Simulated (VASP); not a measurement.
SnO2, 3 atoms in the cell. The cell holds a slab with vacuum, 3 atoms: a = 3.189 Å, b = 3.309 Å, c = 28.534 Å, α = 90.00°, β = 90.00°, γ = 118.80°.  This cell differs from its parent crystal: uniaxial y strain +5.0%.

```yaml
Program: VASP 6.6.1
Task: single point
Functional: PBE
Potentials_or_basis: VASP PAW PBE potentials, release 64 (Sn_d, O)
Cutoff: 520 eV
k_mesh: 12 × 12 × 1
Occupations: fermi-dirac, width 0.02 eV
Spin: no spin polarisation
Dipole_correction: yes
Further_INCAR_settings: ALGO = Normal; EDIFF = 1e-06; NBANDS = 20
```

Potentials or basis: VASP PAW PBE potentials, release 64 (Sn_d, O).

Command:

```sh
$ cat potpaw_PBE.64/Sn_d/POTCAR potpaw_PBE.64/O/POTCAR > POTCAR
$ mpirun -np 1 vasp_std > vasp.out
```

Hardware: 1 thread of Intel Xeon 8259CL, on a shared host.

Task: How long does it take, and how much memory?

Result: Wall time 11 min on 1 thread of Intel Xeon 8259CL, on a shared host, peak memory 0.52 GiB. Counts: scf iterations 21, k points 43.
